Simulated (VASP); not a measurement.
# AlAs (F-43m) in VASP: notebook

Runs on AlAs. Level: r2SCAN. Tasks: single point.

Program: VASP 6.6.1. These are calculated values, not measurements. Logs are shortened: lines on timing, memory, paths and dates and some standing lists are left out, and cuts for length are marked.

### Step 1. The cell of the first run

The structure is cubic, space group F-43m (No. 216). Conventional cell: a = 5.678 Å, b = 5.678 Å, c = 5.678 Å, α = 90.00°, β = 90.00°, γ = 90.00°. Within 3.2 Å of Al (site symmetry -43m) lie 4 As at 2.46 Å. Within 3.2 Å of As (site symmetry -43m) lie 4 Al at 2.46 Å.

### Step 2. Single point, r2SCAN

Input file POSCAR:

```
AlAs
1.0
    0.0000000000      2.8389251756      2.8389251756
    2.8389251756      0.0000000000      2.8389251756
    2.8389251756      2.8389251756      0.0000000000
Al As
1 1
Direct
    0.0000000000      0.0000000000      0.0000000000
    0.2500000000      0.2500000000      0.2500000000
```

Input file INCAR.step1:

```
PREC = Accurate
ENCUT = 550
ISMEAR = 0
SIGMA = 0.01
LREAL = F
LASPH = T
NELM = 120
NBANDS = 11
GGA = PE
ALGO = Normal
EDIFF = 1E-5
LWAVE = T
LCHARG = F
GGA_COMPAT = F
```

Input file INCAR.step2:

```
PREC = Accurate
ENCUT = 550
EDIFF = 1E-6
ISMEAR = 0
SIGMA = 0.01
LREAL = F
LASPH = T
NELM = 120
ALGO = Normal
ISIF = 2
LWAVE = F
LCHARG = F
METAGGA = R2SCAN
LMIXTAU = T
NBANDS = 11
ISTART = 1
GGA_COMPAT = F
```

Input file KPOINTS:

```
Automatic mesh
0
Gamma
  2 2 2
```

Potentials or basis: VASP PAW PBE potentials, release 64 (Al, As).

Launch:

```sh
$ cat potpaw_PBE.64/Al/POTCAR potpaw_PBE.64/As/POTCAR > POTCAR
$ cp INCAR.step1 INCAR
$ mpirun -np 1 vasp_std > vasp.out
$ cp INCAR.step2 INCAR
$ mpirun -np 1 vasp_std > vasp.out
```

OUTCAR:

```text
PREC = Accurate
   ENCUT = 550
   EDIFF = 1E-6
   ISMEAR = 0
   LREAL = F
   LASPH = T
   NELM = 120
   ISIF = 2
   METAGGA = R2SCAN
   ISTART = 1

 ion  position               nearest neighbor table
   1  0.000  0.000  0.000-   2 2.46   2 2.46   2 2.46   2 2.46
   2  0.250  0.250  0.250-   1 2.46   1 2.46   1 2.46   1 2.46

  LATTYP: Found a face centered cubic cell.
 ALAT       =     5.6778503512

  Lattice vectors:

 A1 = (   0.0000000000,   2.8389251756,   2.8389251756)
 A2 = (   2.8389251756,   0.0000000000,   2.8389251756)
 A3 = (   2.8389251756,   2.8389251756,   0.0000000000)

Analysis of symmetry for initial positions (statically):
=====================================================================
 Subroutine PRICEL returns:
 Original cell was already a primitive cell.

 Routine SETGRP: Setting up the symmetry group for a
 face centered cubic supercell.

 Subroutine GETGRP returns: Found 24 space group operations
 (whereof 24 operations were pure point group operations)
 out of a pool of 48 trial point group operations.

The static configuration has the point symmetry T_d .

Analysis of symmetry for dynamics (positions and initial velocities):
=====================================================================
 Subroutine PRICEL returns:
 Original cell was already a primitive cell.

 Routine SETGRP: Setting up the symmetry group for a
 face centered cubic supercell.

 Subroutine GETGRP returns: Found 24 space group operations
 (whereof 24 operations were pure point group operations)
 out of a pool of 48 trial point group operations.

The dynamic configuration has the point symmetry T_d .

 Subroutine INISYM returns: Found 24 space group operations
 (whereof 24 operations are pure point group operations),
 and found     1 'primitive' translations

----------------------------------------------------------------------------------------

                                     Primitive cell

  volume of cell :      45.7606

  direct lattice vectors                    reciprocal lattice vectors
     0.000000000  2.838925176  2.838925176    -0.176122993  0.176122993  0.176122993
     2.838925176  0.000000000  2.838925176     0.176122993 -0.176122993  0.176122993
     2.838925176  2.838925176  0.000000000     0.176122993  0.176122993 -0.176122993

  length of vectors
     4.014846486  4.014846486  4.014846486     0.305053973  0.305053973  0.305053973

  position of ions in fractional coordinates (direct lattice)
     0.000000000  0.000000000  0.000000000
     0.250000000  0.250000000  0.250000000

  ion indices of the primitive-cell ions
   primitive index   ion index
                 1           1
                 2           2

----------------------------------------------------------------------------------------

 KPOINTS: Automatic mesh

Automatic generation of k-mesh.
 Grid dimensions read from file:
 generate k-points for:    2    2    2

 Generating k-lattice:

  Cartesian coordinates                     Fractional coordinates (reciprocal lattice)
    -0.088061497  0.088061497  0.088061497     0.500000000  0.000000000  0.000000000
     0.088061497 -0.088061497  0.088061497     0.000000000  0.500000000  0.000000000
     0.088061497  0.088061497 -0.088061497     0.000000000  0.000000000  0.500000000

  Length of vectors
     0.152526986  0.152526986  0.152526986

  Shift w.r.t. Gamma in fractional coordinates (k-lattice)
     0.000000000  0.000000000  0.000000000

 Subroutine IBZKPT returns following result:
 ===========================================

 Found      3 irreducible k-points:

 Following reciprocal coordinates:
            Coordinates               Weight
  0.000000  0.000000  0.000000      1.000000
  0.500000  0.000000  0.000000      4.000000
  0.500000  0.500000  0.000000      3.000000
   k-points           NKPTS =      3   k-points in BZ     NKDIM =      3   number of bands    NBANDS=     11
   number of dos      NEDOS =    301   number of ions     NIONS =      2
   total plane-waves  NPLWV =  32768
   dimension x,y,z NGX =    32 NGY =   32 NGZ =   32
   dimension x,y,z NGXF=    64 NGYF=   64 NGZF=   64
   ions per type =               1   1
   NGX,Y,Z   is equivalent  to a cutoff of  13.25, 13.25, 13.25 a.u.
   NGXF,Y,Z  is equivalent  to a cutoff of  26.50, 26.50, 26.50 a.u.
 SYSTEM =  unknown system
   PREC   = accura    normal or accurate (medium, high low for compatibility)
   ISTART =      1    job   : 0-new  1-cont  2-samecut
   ICHARG =      0    charge: 1-file 2-atom 10-const
   ISPIN  =      1    spin polarized calculation?
   LNONCOLLINEAR =      F non collinear calculations
   LSORBIT =      F    spin-orbit coupling
   LASPH  =      T    aspherical Exc in radial PAW
   ENCUT  =  550.0 eV  40.42 Ry    6.36 a.u.   7.68  7.68  7.68*2*pi/ulx,y,z
   NELM   =    120;   NELMIN=  2; NELMDL=  0     # of ELM steps
   EDIFF  = 0.1E-05   stopping-criterion for ELM
   LREAL  =      F    real-space projection
   EDIFFG = 0.1E-04   stopping-criterion for IOM
   NSW    =      0    number of steps for IOM
   IBRION =     -1    ionic relax: 0-MD 1-quasi-New 2-CG
   NFREE  =      0    steps in history (QN), initial steepest desc. (CG)
   ISIF   =      2    stress and relaxation
   ISYM   =      2    0-nonsym 1-usesym 2-fastsym
   POTIM  = 0.5000    time-step for ionic-motion
   TEBEG  =    0.0;   TEEND  =   0.0 temperature during run
   PSTRESS=    0.0 pullay stress
   NELECT =       8.0000    total number of electrons
   NUPDOWN=      -1.0000    fix difference up-down
   EMIN   =  10.00;   EMAX   =-10.00  energy-range for DOS
   EFERMI =   0.00;   METHOD = LEGACY
   ISMEAR =     0;   SIGMA  =   0.01  broadening in eV -4-tet -1-fermi 0-gaus
   EFERMI_NEDOS =   21; number of points for ismear=-14 and -15
   IALGO  =     38    algorithm
   IMIX   =      4    mixing-type and parameters
     AMIX     =   0.40;   BMIX     =  1.00
     AMIX_MAG =   1.60;   BMIX_MAG =  1.00
  volume/ion in A,a.u.               =      22.88       154.40
  Fermi-wavevector in a.u.,A,eV,Ry     =   0.915393  1.729842 11.400923  0.837944
  Thomas-Fermi vector in A             =   2.040129
   LORBIT       =      0    0 simple, 1 ext, 2 COOP (PROOUT), +10 PAW based schemes
   METAGGA = R2SCAN    functional components
   LHFCALC =     F    Hartree Fock is set to
   AEXX    =    0.0000 exact exchange contribution
   IVDW    =     0    specifies the selected vdW correction
   LEPSILON=     F    determine dielectric tensor
   LRPA    =     F    only Hartree local field effects (RPA)
 non-spin polarized calculation
 Gauss-broadening in eV      SIGMA  =   0.01
  energy-cutoff  :      550.00
  volume of cell :       45.76
 maximum number of plane-waves:      1363
 NGX is ok and might be reduce to    32
   NGX = 15   NGY = 15   NGZ = 15

 number of electron       8.0000001 magnetization

 Free energy of the ion-electron system (eV)
  ---------------------------------------------------
  ext. energy  EPLUGINS =         0.00000000
  ---------------------------------------------------
  free energy    TOTEN  =       -20.79752926 eV

  energy without entropy =      -20.79752926  energy(sigma->0) =      -20.79752926

 E-fermi :   3.9438     XC(G=0):  -9.2450

 val. band max:        3.8838158968   @ k =   0.0000   0.0000   0.0000
 cond. band min:       5.5007608807   @ k =   0.5000   0.5000   0.0000
 fundamental gap:      1.6169449839
 Fermi energy:         3.9438482438

 k-point     1 :       0.0000    0.0000    0.0000
  band No.  band energies     occupation
      1      -8.3320      2.00000
      2       3.8838      2.00000
      3       3.8838      2.00000
      4       3.8838      2.00000
      5       6.5112      0.00000
      6       8.4441      0.00000
      7       8.4441      0.00000
      8       8.4441      0.00000
      9      13.2266      0.00000
     10      13.2266      0.00000
     11      13.2611      0.00000

 k-point     2 :       0.5000    0.0000    0.0000
  band No.  band energies     occupation
      1      -6.8250      2.00000
      2      -1.8492      2.00000
      3       3.0268      2.00000
      4       3.0268      2.00000
      5       6.4011      0.00000
      6       8.8285      0.00000
      7       8.8285      0.00000
      8      12.0273      0.00000
      9      15.7691      0.00000
     10      16.0536      0.00000
     11      16.0536      0.00000

 k-point     3 :       0.5000    0.5000    0.0000
  band No.  band energies     occupation
      1      -6.2338      2.00000
      2      -1.6979      2.00000
      3       1.6253      2.00000
      4       1.6253      2.00000
      5       5.5008      0.00000
      6       6.4176      0.00000
      7      14.9172      0.00000
      8      14.9172      0.00000
      9      16.5014      0.00000
     10      16.9140      0.00000
     11      16.9140      0.00000

------------------------ aborting loop because EDIFF is reached ----------------------------------------

  FORCE on cell =-STRESS in cart. coord.  units (eV):
  Direction    XX          YY          ZZ          XY          YZ          ZX
  --------------------------------------------------------------------------------------
  -------------------------------------------------------------------------------------
  Total        1.3887405      1.3887405      1.3887405     -0.0000000      0.0000000      0.0000000
  in kB       48.6227881     48.6227881     48.6227881     -0.0000000      0.0000000      0.0000000
  external PRESSURE =      48.6227881 kB  Pullay stress =       0.0000000 kB

 VOLUME and BASIS-vectors are now :
 -----------------------------------------------------------------------------
  energy-cutoff  :      550.00
  volume of cell :       45.76
      direct lattice vectors                 reciprocal lattice vectors
     0.000000000  2.838925176  2.838925176    -0.176122993  0.176122993  0.176122993
     2.838925176  0.000000000  2.838925176     0.176122993 -0.176122993  0.176122993
     2.838925176  2.838925176  0.000000000     0.176122993  0.176122993 -0.176122993

 POSITION                                       TOTAL-FORCE (eV/Angst)
 -----------------------------------------------------------------------------------
      0.00000      0.00000      0.00000         0.000000      0.000000      0.000000
      1.41946      1.41946      1.41946        -0.000000     -0.000000     -0.000000
 -----------------------------------------------------------------------------------
    total drift:                                0.000000      0.000000      0.000000

  FREE ENERGIE OF THE ION-ELECTRON SYSTEM (eV)
  ---------------------------------------------------
  free  energy   TOTEN  =       -20.7975292592 eV

  energy  without entropy=      -20.7975292592  energy(sigma->0) =      -20.79752926
```

Run time: 18 s. Hardware: 1 thread of Intel Xeon 6975P-C, shared host; peak memory 0.18 GiB.

What came out:

- Free energy: -20.7975 eV
- Pressure: 4.9 GPa
- Band gap on the k mesh: 1.62 eV, indirect (least direct gap 2.63 eV)

Caveat: the k points lie up to 0.96 Å⁻¹ apart; the PAW data sets were made with another functional, which shifts forces and pressure a little.

### Step 3. Single point, r2SCAN

POSCAR is that of step 2.

Input file INCAR.step1:

```
PREC     = Accurate       # precision mode
ENCUT    = 550            # plane-wave cutoff, eV
ISMEAR   = 0              # smearing method
SIGMA    = 0.01           # smearing width, eV
LREAL    = False          # projectors in reciprocal space
LASPH    = True           # aspherical terms in the spheres
NELM     = 120            # most SCF steps
NBANDS   = 11             # bands
GGA      = PE             # functional
ALGO     = Normal         # electronic algorithm
EDIFF    = 1E-5           # SCF threshold, eV
LWAVE    = True           # write WAVECAR
LCHARG   = False          # write CHGCAR
GGA_COMPAT= False
```

Input file INCAR.step2:

```
PREC     = Accurate       # precision mode
ENCUT    = 550            # plane-wave cutoff, eV
EDIFF    = 1E-6           # SCF threshold, eV
ISMEAR   = 0              # smearing method
SIGMA    = 0.01           # smearing width, eV
LREAL    = False          # projectors in reciprocal space
LASPH    = True           # aspherical terms in the spheres
NELM     = 120            # most SCF steps
ALGO     = Normal         # electronic algorithm
ISIF     = 2              # what is computed and relaxed
LWAVE    = False          # write WAVECAR
LCHARG   = False          # write CHGCAR
METAGGA  = R2SCAN         # meta-GGA
LMIXTAU  = True         
NBANDS   = 11             # bands
ISTART   = 1            
GGA_COMPAT= False
```

Input file KPOINTS:

```
Automatic mesh
0
Gamma
  4 4 4
```

Potentials or basis: VASP PAW PBE potentials, release 64 (Al, As).

Launch:

```sh
$ cat potpaw_PBE.64/Al/POTCAR potpaw_PBE.64/As/POTCAR > POTCAR
$ cp INCAR.step1 INCAR
$ mpirun -np 1 vasp_std > vasp.out
$ cp INCAR.step2 INCAR
$ mpirun -np 1 vasp_std > vasp.out
```

Wall time 22 s (1 thread of Intel Xeon 6975P-C, shared host); peak memory 0.18 GiB.

Results (log left out):

| Item | Value |
| --- | --- |
| Free energy | -22.5942 eV |
| Pressure | 0.2 GPa |
| Band gap on the k mesh | 1.78 eV, indirect (least direct gap 2.63 eV) |

Levels at points of the mesh, in eV from the valence-band top:
```csv
k point,band 1,band 2,band 3,band 4,band 5,band 6,band 7,band 8
"(0.00, 0.00, 0.00)",-12.26,0.00,0.00,0.00,2.63,4.68,4.68,4.68
"(0.50, 0.00, 0.00)",-10.79,-5.66,-0.85,-0.85,2.60,5.08,5.08,8.35
"(0.50, 0.50, 0.00)",-10.22,-5.52,-2.23,-2.23,1.78,2.67,11.10,11.10
```

Caveat: the k points lie up to 0.48 Å⁻¹ apart; the PAW data sets were made with another functional, which shifts forces and pressure a little. A k mesh can miss the band edges.
